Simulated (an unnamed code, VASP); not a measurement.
**As: VASP beside the unnamed code**

```
As
1.0
     5.56677    0.00000    0.00000
     0.00000    5.56677    0.00000
     0.00000    0.00000   12.68014
As
8
Direct
  0.28695 0.00000 0.00000
  0.71305 0.00000 0.00000
  0.00000 0.28695 0.50000
  0.00000 0.71305 0.50000
  0.00000 0.00000 0.34544
  0.00000 0.00000 0.84544
  0.00000 0.00000 0.65456
  0.00000 0.00000 0.15456
```

Alike in both runs: functional PBE; k mesh 4 × 4 × 2; occupations gaussian, width 0.1 eV; no spin polarisation.

The unnamed code relaxed the structure, and its values are those at the end. VASP's run is a single point on that final structure, the one shown.

```csv
,VASP,unnamed code
version,VASP 6.6.1,unnamed code
potentials or method,"VASP PAW PBE potentials, release 64 (As)","scalar-relativistic, plane waves, PAW"
plane-wave cutoff (eV),520,420
valence electrons in the cell,40,120
```

```csv
,VASP,unnamed code,unnamed code less VASP
gap on the k mesh at the Fermi level (eV),none,none,-
pressure (GPa),0.2,0.1,-0.10
rms of the force components (eV/Å),0.012,0.013,+0.0019
```

A gap of «none» marks a metal or a gap that the smearing closes. VASP's potentials hold 40 valence electrons a cell and the unnamed code's 120, so a difference there can come from the potentials and not from the codes.

Run times:

|  | VASP | unnamed code |
| --- | --- | --- |
| wall time | not given | 120 s |
| run on | 1 core | 1 thread |
| processor | Intel Xeon 6975P-C (Granite Rapids) | Arm Neoverse V1 |
| launch command | `mpirun -np 1 vasp_std > vasp.out` | `dft run input.yaml --threads 1 --pin off --max-ram 2560MiB --backend cpu --events-out ev --progress --plain --runs-dir out` |

Each run was timed once on a shared host, so it is rough. The unnamed code's time covers its whole relaxation, of 7 steps. The unnamed code was a development build.
